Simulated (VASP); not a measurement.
# FePtRh (P4/nmm) in VASP: notebook

The runs below take FePtRh through single point, with LDA.

Program: VASP 6.6.1. These are calculated values, not measurements. Logs are shortened: lines on timing, memory, paths and dates and some standing lists are left out, and cuts for length are marked.

## (1) The cell of the first run

The structure is tetragonal, space group P4/nmm (No. 129). Conventional cell: a = 3.667 Å, b = 3.667 Å, c = 5.986 Å, α = 90.00°, β = 90.00°, γ = 90.00°. Pt (site symmetry -4m2) has 4 Fe at 2.55 Å and 4 Pt at 2.59 Å and 4 Rh at 2.73 Å within 3.4 Å. Within 2.9 Å of Rh (site symmetry 4mm) lie 5 Fe at 2.20 to 2.61 Å and 4 Pt at 2.73 Å. Within 2.9 Å of Fe (site symmetry 4mm) lie 5 Rh at 2.20 to 2.61 Å and 4 Pt at 2.55 Å.

## (2) Single point, LDA

INCAR

```
SYSTEM = FePtRh
PREC = Accurate
ENCUT = 690
EDIFF = 1E-6
ISMEAR = 0
SIGMA = 0.0112
LREAL = .False.
LASPH = .True.
NELM = 120
ALGO = Normal
ISIF = 2
LWAVE = .False.
LCHARG = .True.
LELF = .True.
LVHAR = .True.
NBANDS = 60
GGA_COMPAT = .False.
```

KPOINTS

```
regular mesh
0
Gamma
  5 5 3
  0 0 0
```

POSCAR

```
FePtRh
1.0
    3.6673928004      0.0000000000      0.0000000000
    0.0000000000      3.6673928004      0.0000000000
    0.0000000000      0.0000000000      5.9864334843
Pt Rh Fe
2 2 2
Direct
    0.0000000000      0.0000000000      0.0000000000
    0.5000000000      0.5000000000      0.0000000000
    0.0000000000      0.5000000000      0.6629590346
    0.5000000000      0.0000000000      0.3370409654
    0.0000000000      0.5000000000      0.2950106063
    0.5000000000      0.0000000000      0.7049893937
```

Potentials or basis: VASP PAW LDA potentials, release 64 (Pt_sv_GW, Rh_sv_GW, Fe_sv).

The run is started by

```sh
> cat potpaw_LDA.64/Pt_sv_GW/POTCAR potpaw_LDA.64/Rh_sv_GW/POTCAR potpaw_LDA.64/Fe_sv/POTCAR > POTCAR
> mpirun -np 1 vasp_std > vasp.out
```

OUTCAR:

```text
SYSTEM = FePtRh
   PREC = Accurate
   ENCUT = 690
   EDIFF = 1E-6
   ISMEAR = 0
   LREAL = .False.
   LASPH = .True.
   NELM = 120
   ISIF = 2

 ion  position               nearest neighbor table
   1  0.000  0.000  0.000-   5 2.55   6 2.55   5 2.55   6 2.55   2 2.59   2 2.59   2 2.59   2 2.59
                             3 2.73   4 2.73   3 2.73   4 2.73
   2  0.500  0.500  0.000-   5 2.55   6 2.55   6 2.55   5 2.55   1 2.59   1 2.59   1 2.59   1 2.59
                             3 2.73   3 2.73   4 2.73   4 2.73
   3  0.000  0.500  0.663-   5 2.20   2 2.73   1 2.73   1 2.73   2 2.73
   4  0.500  0.000  0.337-   6 2.20   2 2.73   1 2.73   2 2.73   1 2.73
   5  0.000  0.500  0.295-   3 2.20   2 2.55   1 2.55   1 2.55   2 2.55
   6  0.500  0.000  0.705-   4 2.20   2 2.55   1 2.55   2 2.55   1 2.55

  LATTYP: Found a simple tetragonal cell.
 ALAT       =     3.6673928004
 C/A-ratio  =     1.6323404146

  Lattice vectors:

 A1 = (   3.6673928004,   0.0000000000,   0.0000000000)
 A2 = (   0.0000000000,   3.6673928004,   0.0000000000)
 A3 = (   0.0000000000,   0.0000000000,   5.9864334843)

Analysis of symmetry for initial positions (statically):
=====================================================================
 Subroutine PRICEL returns:
 Original cell was already a primitive cell.

 Routine SETGRP: Setting up the symmetry group for a
 simple tetragonal supercell.

 Subroutine GETGRP returns: Found 16 space group operations
 (whereof  8 operations were pure point group operations)
 out of a pool of 16 trial point group operations.

The static configuration has the point symmetry D_2d.
 The point group associated with its full space group is D_4h.

Analysis of symmetry for dynamics (positions and initial velocities):
=====================================================================
 Subroutine PRICEL returns:
 Original cell was already a primitive cell.

 Routine SETGRP: Setting up the symmetry group for a
 simple tetragonal supercell.

 Subroutine GETGRP returns: Found 16 space group operations
 (whereof  8 operations were pure point group operations)
 out of a pool of 16 trial point group operations.

The dynamic configuration has the point symmetry D_2d.
 The point group associated with its full space group is D_4h.

 Subroutine INISYM returns: Found 16 space group operations
 (whereof  8 operations are pure point group operations),
 and found     1 'primitive' translations

[... 86 lines left out ...]
   LASPH  =      T    aspherical Exc in radial PAW
   ENCUT  =  690.0 eV  50.71 Ry    7.12 a.u.   7.85  7.85 12.82*2*pi/ulx,y,z
   NELM   =    120;   NELMIN=  2; NELMDL= -5     # of ELM steps
   EDIFF  = 0.1E-05   stopping-criterion for ELM
   LREAL  =      F    real-space projection
[... 7 lines left out ...]
   TEBEG  =    0.0;   TEEND  =   0.0 temperature during run
   PSTRESS=    0.0 pullay stress
   NELECT =     102.0000    total number of electrons
   NUPDOWN=      -1.0000    fix difference up-down
   EMIN   =  10.00;   EMAX   =-10.00  energy-range for DOS
   EFERMI =   0.00;   METHOD = LEGACY
   ISMEAR =     0;   SIGMA  =   0.01  broadening in eV -4-tet -1-fermi 0-gaus
   EFERMI_NEDOS =   21; number of points for ismear=-14 and -15
   IALGO  =     38    algorithm
   IMIX   =      4    mixing-type and parameters
     AMIX     =   0.40;   BMIX     =  1.00
     AMIX_MAG =   1.60;   BMIX_MAG =  1.00
  volume/ion in A,a.u.               =      13.42        90.56
  Fermi-wavevector in a.u.,A,eV,Ry     =   1.771389  3.347439 42.692607  3.137818
  Thomas-Fermi vector in A             =   2.837990
   LORBIT       =      0    0 simple, 1 ext, 2 COOP (PROOUT), +10 PAW based schemes
   GGA     = CA    functional components
   LHFCALC =     F    Hartree Fock is set to
   AEXX    =    0.0000 exact exchange contribution
   IVDW    =     0    specifies the selected vdW correction
   LEPSILON=     F    determine dielectric tensor
   LRPA    =     F    only Hartree local field effects (RPA)
 non-spin polarized calculation
 Gauss-broadening in eV      SIGMA  =   0.01
  energy-cutoff  :      690.00
  volume of cell :       80.52
 maximum number of plane-waves:      3326
 NGX is ok and might be reduce to    32
   NGX = 15   NGY = 15   NGZ = 25

 number of electron     101.9999971 magnetization

 Free energy of the ion-electron system (eV)
  ---------------------------------------------------
  ext. energy  EPLUGINS =         0.00000000
  ---------------------------------------------------
  free energy    TOTEN  =       -47.01433313 eV

  energy without entropy =      -47.01367526  energy(sigma->0) =      -47.01400420

 E-fermi :  11.1244     XC(G=0): -14.2282

 val. band max:       11.1191757325   @ k =   0.2000   0.0000   0.0000
 cond. band min:      11.1446973421   @ k =   0.4000   0.2000   0.3333
 fundamental gap:      0.0255216096
 Fermi energy:        11.1244135945

 k-point     1 :       0.0000    0.0000    0.0000
  band No.  band energies     occupation
      1     -88.0441      2.00000
      2     -87.9856      2.00000
      3     -74.9848      2.00000
      4     -74.9839      2.00000
      5     -67.1305      2.00000
      6     -67.1259      2.00000
[... 745 lines left out ...]
     59      15.0824      0.00000
     60      15.8354      0.00000

------------------------ aborting loop because EDIFF is reached ----------------------------------------

  FORCE on cell =-STRESS in cart. coord.  units (eV):
  Direction    XX          YY          ZZ          XY          YZ          ZX
  --------------------------------------------------------------------------------------
  -------------------------------------------------------------------------------------
  Total        0.1181536      0.1181536      0.1527774      0.0000000      0.0000000      0.0000000
  in kB        2.3511193      2.3511193      3.0400921      0.0000000      0.0000000      0.0000000
  external PRESSURE =       2.5807769 kB  Pullay stress =       0.0000000 kB

 VOLUME and BASIS-vectors are now :
 -----------------------------------------------------------------------------
  energy-cutoff  :      690.00
  volume of cell :       80.52
      direct lattice vectors                 reciprocal lattice vectors
     3.667392800  0.000000000  0.000000000     0.272673273  0.000000000  0.000000000
     0.000000000  3.667392800  0.000000000     0.000000000  0.272673273  0.000000000
     0.000000000  0.000000000  5.986433484     0.000000000  0.000000000  0.167044368

 POSITION                                       TOTAL-FORCE (eV/Angst)
 -----------------------------------------------------------------------------------
      0.00000      0.00000      0.00000         0.000000     -0.000000      0.000000
      1.83370      1.83370      0.00000         0.000000      0.000000      0.000000
      0.00000      1.83370      3.96876         0.000000      0.000000     -0.023470
      1.83370      0.00000      2.01767        -0.000000      0.000000      0.023470
      0.00000      1.83370      1.76606         0.000000      0.000000      0.013252
      1.83370      0.00000      4.22037         0.000000      0.000000     -0.013252
 -----------------------------------------------------------------------------------
    total drift:                                0.000000     -0.000000     -0.000000

  FREE ENERGIE OF THE ION-ELECTRON SYSTEM (eV)
  ---------------------------------------------------
  free  energy   TOTEN  =       -47.0143331305 eV

  energy  without entropy=      -47.0136752609  energy(sigma->0) =      -47.01400420
```

OSZICAR:

```text
N       E                     dE             d eps       ncg     rms          rms(c)
DAV:   1     0.295757919216E+04    0.29576E+04   -0.69013E+04  1440   0.283E+03
DAV:   2     0.293605563960E+03   -0.26640E+04   -0.26052E+04  1440   0.113E+03
DAV:   3    -0.293508466964E+02   -0.32296E+03   -0.30892E+03  2164   0.464E+02
[... 17 lines left out ...]
DAV:  21    -0.470143464480E+02    0.13565E-03   -0.33696E-04  2592   0.143E-01    0.983E-02
DAV:  22    -0.470143482845E+02   -0.18365E-05   -0.18667E-05  1604   0.403E-02    0.640E-02
DAV:  23    -0.470143347847E+02    0.13500E-04   -0.14866E-05  1608   0.412E-02    0.271E-02
DAV:  24    -0.470143331148E+02    0.16699E-05   -0.45441E-06  1216   0.163E-02    0.699E-03
DAV:  25    -0.470143331305E+02   -0.15691E-07   -0.10133E-06   836   0.117E-02
   1 F= -.47014333E+02 E0= -.47014004E+02  d E =-.657870E-03
```

Wall time 3.8 min (1 thread of Intel Xeon 6975P-C (Granite Rapids), shared host); peak memory 0.24 GiB.

What came out:

* Free energy: -47.0143 eV
* Pressure: 0.3 GPa
* Largest force: 0.023 eV/Å
* Band gap on the k mesh: zero (bands 51 and 52 overlap by 0.88 eV)

Forces on the atoms (eV/Å):
```
Pt   0.000  0.000  0.000
Pt   0.000  0.000  0.000
Rh   0.000  0.000 -0.023
Rh   0.000  0.000  0.023
Fe   0.000  0.000  0.013
Fe   0.000  0.000 -0.013
```

Caveat: spin-orbit coupling is left out, which moves the levels of the heavy elements; the run has no spin polarisation. Spin polarisation is off, so any magnetic state and its effect on volume and gap are missing.

## (3) Single point, LDA

INCAR

```
SYSTEM = FePtRh
ALGO     = Normal         ! electronic algorithm
EDIFF    = 1E-6           ! SCF threshold, eV
ENCUT    = 690            ! plane-wave cutoff, eV
GGA_COMPAT= .FALSE.      
ISIF     = 2              ! what is computed and relaxed
ISMEAR   = 0              ! smearing method
LASPH    = .TRUE.         ! aspherical terms in the spheres
LCHARG   = .FALSE.        ! write CHGCAR
LREAL    = .FALSE.        ! projectors in reciprocal space
LWAVE    = .FALSE.        ! write WAVECAR
NBANDS   = 60             ! bands
NELM     = 120            ! most SCF steps
PREC     = Accurate       ! precision mode
SIGMA    = 0.0112         ! smearing width, eV
```

KPOINTS

```
Automatic mesh
0
Gamma
  5 5 3
  0.5 0.5 0.5
```

POSCAR

```
FePtRh
1.0
    3.6630762155      0.0000000000      0.0000000000
    0.0000000000      3.6630762155      0.0000000000
    0.0000000000      0.0000000000      5.9989231359
Pt Rh Fe
2 2 2
Direct
    0.0000000000      0.0000000000      0.0000000000
    0.5000000000      0.5000000000      0.0000000000
    0.0000000000      0.5000000000      0.6647419161
    0.5000000000      0.0000000000      0.3352580839
    0.0000000000      0.5000000000      0.2956032912
    0.5000000000      0.0000000000      0.7043967088
```

Potentials or basis: VASP PAW LDA potentials, release 64 (Pt_sv_GW, Rh_sv_GW, Fe_sv).

The run is started by

```sh
> cat potpaw_LDA.64/Pt_sv_GW/POTCAR potpaw_LDA.64/Rh_sv_GW/POTCAR potpaw_LDA.64/Fe_sv/POTCAR > POTCAR
> mpirun -np 1 vasp_std > vasp.out
```

OUTCAR:

```text
SYSTEM = FePtRh
   EDIFF = 1E-6
   ENCUT = 690
   ISIF = 2
   ISMEAR = 0
   LASPH = .TRUE.
   LREAL = .FALSE.
   NELM = 120
   PREC = Accurate

 ion  position               nearest neighbor table
   1  0.000  0.000  0.000-   5 2.55   6 2.55   5 2.55   6 2.55   2 2.59   2 2.59   2 2.59   2 2.59
                             3 2.72   4 2.72   3 2.72   4 2.72
   2  0.500  0.500  0.000-   5 2.55   6 2.55   6 2.55   5 2.55   1 2.59   1 2.59   1 2.59   1 2.59
                             3 2.72   3 2.72   4 2.72   4 2.72
   3  0.000  0.500  0.665-   5 2.21   6 2.60   6 2.60   6 2.60   6 2.60   1 2.72   2 2.72   2 2.72
                             1 2.72
   4  0.500  0.000  0.335-   6 2.21   5 2.60   5 2.60   5 2.60   5 2.60   1 2.72   1 2.72   2 2.72
                             2 2.72
   5  0.000  0.500  0.296-   3 2.21   2 2.55   1 2.55   1 2.55   2 2.55   4 2.60   4 2.60   4 2.60
                             4 2.60
   6  0.500  0.000  0.704-   4 2.21   2 2.55   1 2.55   2 2.55   1 2.55   3 2.60   3 2.60   3 2.60
                             3 2.60

  LATTYP: Found a simple tetragonal cell.
 ALAT       =     3.6630762155
 C/A-ratio  =     1.6376735790

  Lattice vectors:

 A1 = (   3.6630762155,   0.0000000000,   0.0000000000)
 A2 = (   0.0000000000,   3.6630762155,   0.0000000000)
 A3 = (   0.0000000000,   0.0000000000,   5.9989231359)

Analysis of symmetry for initial positions (statically):
=====================================================================
 Subroutine PRICEL returns:
 Original cell was already a primitive cell.

 Routine SETGRP: Setting up the symmetry group for a
 simple tetragonal supercell.

 Subroutine GETGRP returns: Found 16 space group operations
 (whereof  8 operations were pure point group operations)
 out of a pool of 16 trial point group operations.

The static configuration has the point symmetry D_2d.
 The point group associated with its full space group is D_4h.

Analysis of symmetry for dynamics (positions and initial velocities):
[... 130 lines left out ...]
  Thomas-Fermi vector in A             =   2.838118
   LORBIT       =      0    0 simple, 1 ext, 2 COOP (PROOUT), +10 PAW based schemes
   GGA     = CA    functional components
   LHFCALC =     F    Hartree Fock is set to
   AEXX    =    0.0000 exact exchange contribution
   IVDW    =     0    specifies the selected vdW correction
   LEPSILON=     F    determine dielectric tensor
   LRPA    =     F    only Hartree local field effects (RPA)
 non-spin polarized calculation
 Gauss-broadening in eV      SIGMA  =   0.01
  energy-cutoff  :      690.00
  volume of cell :       80.49
 maximum number of plane-waves:      3322
 NGX is ok and might be reduce to    32
   NGX = 15   NGY = 15   NGZ = 25

 number of electron     101.9999972 magnetization

 Free energy of the ion-electron system (eV)
  ---------------------------------------------------
  ext. energy  EPLUGINS =         0.00000000
  ---------------------------------------------------
  free energy    TOTEN  =       -46.95897196 eV

  energy without entropy =      -46.95796006  energy(sigma->0) =      -46.95846601

 E-fermi :  11.0465     XC(G=0): -14.2310

 val. band max:       11.0366665144   @ k =   0.3000   0.3000   0.1667
 cond. band min:      11.0568950255   @ k =   0.5000   0.5000   0.1667
 fundamental gap:      0.0202285111
 Fermi energy:        11.0465209333

 k-point     1 :       0.1000    0.1000    0.1667
  band No.  band energies     occupation
      1     -88.0358      2.00000
      2     -87.9821      2.00000
      3     -74.9807      2.00000
      4     -74.9798      2.00000
      5     -67.1485      2.00000
      6     -67.1446      2.00000
[... 745 lines left out ...]
     59      14.8690      0.00000
     60      14.8708      0.00000

------------------------ aborting loop because EDIFF is reached ----------------------------------------

  FORCE on cell =-STRESS in cart. coord.  units (eV):
  Direction    XX          YY          ZZ          XY          YZ          ZX
  --------------------------------------------------------------------------------------
  -------------------------------------------------------------------------------------
  Total        0.1993972      0.1993972      0.2312586      0.0000000      0.0000000      0.0000000
  in kB        3.9688482      3.9688482      4.6030244      0.0000000      0.0000000      0.0000000
  external PRESSURE =       4.1802403 kB  Pullay stress =       0.0000000 kB

 VOLUME and BASIS-vectors are now :
 -----------------------------------------------------------------------------
  energy-cutoff  :      690.00
  volume of cell :       80.49
      direct lattice vectors                 reciprocal lattice vectors
     3.663076215  0.000000000  0.000000000     0.272994593  0.000000000  0.000000000
     0.000000000  3.663076215  0.000000000     0.000000000  0.272994593  0.000000000
     0.000000000  0.000000000  5.998923136     0.000000000  0.000000000  0.166696585

 POSITION                                       TOTAL-FORCE (eV/Angst)
 -----------------------------------------------------------------------------------
      0.00000      0.00000      0.00000        -0.000000      0.000000      0.000000
      1.83154      1.83154      0.00000        -0.000000     -0.000000      0.000000
      0.00000      1.83154      3.98774        -0.000000      0.000000     -0.017165
      1.83154      0.00000      2.01119         0.000000      0.000000      0.017165
      0.00000      1.83154      1.77330         0.000000      0.000000      0.018667
      1.83154      0.00000      4.22562        -0.000000      0.000000     -0.018667
 -----------------------------------------------------------------------------------
    total drift:                                0.000000     -0.000000      0.000000

  FREE ENERGIE OF THE ION-ELECTRON SYSTEM (eV)
  ---------------------------------------------------
  free  energy   TOTEN  =       -46.9589719572 eV

  energy  without entropy=      -46.9579600640  energy(sigma->0) =      -46.95846601
```

OSZICAR:

```text
N       E                     dE             d eps       ncg     rms          rms(c)
DAV:   1     0.295024705794E+04    0.29502E+04   -0.68808E+04  1440   0.282E+03
DAV:   2     0.291710619007E+03   -0.26585E+04   -0.26002E+04  1448   0.113E+03
DAV:   3    -0.299426881204E+02   -0.32165E+03   -0.30723E+03  2192   0.464E+02
DAV:   4    -0.544926044820E+02   -0.24550E+02   -0.22664E+02  2248   0.140E+02
[... 15 lines left out ...]
DAV:  20    -0.469592434619E+02    0.82165E-03   -0.71764E-04  2592   0.256E-01    0.227E-01
DAV:  21    -0.469590915594E+02    0.15190E-03   -0.18748E-04  2528   0.117E-01    0.166E-01
DAV:  22    -0.469589779357E+02    0.11362E-03   -0.14803E-04  2376   0.107E-01    0.528E-02
DAV:  23    -0.469589723937E+02    0.55420E-05   -0.18513E-05  1736   0.292E-02    0.329E-02
DAV:  24    -0.469589719572E+02    0.43654E-06   -0.97203E-07   868   0.133E-02
   1 F= -.46958972E+02 E0= -.46958466E+02  d E =-.101189E-02
```

It took 99 s on 1 thread of Intel Xeon 6975P-C (Granite Rapids), shared host; peak memory 0.24 GiB.

Results:

| Quantity | Value |
| --- | --- |
| Free energy | -46.9590 eV |
| Pressure | 0.4 GPa |
| Largest force | 0.019 eV/Å |
| Band gap on the k mesh | zero (bands 51 and 52 overlap by 0.49 eV) |

Forces on the atoms (eV/Å):
```
Pt   0.000  0.000  0.000
Pt   0.000  0.000  0.000
Rh   0.000  0.000 -0.017
Rh   0.000  0.000  0.017
Fe   0.000  0.000  0.019
Fe   0.000  0.000 -0.019
```

Levels at points of the mesh, in eV from the Fermi level:
| k point | band 49 | band 50 | band 51 | band 52 | band 53 | band 54 |
| --- | --- | --- | --- | --- | --- | --- |
| (0.50, 0.50, 0.50) | -0.46 | -0.46 | -0.06 | -0.06 | 0.21 | 0.21 |

Caveat: spin-orbit coupling is left out, which moves the levels of the heavy elements; the run has no spin polarisation. Spin polarisation is off, so any magnetic state and its effect on volume and gap are missing.

The gap in the log of VASP goes by the Fermi energy; the results here count the filled bands.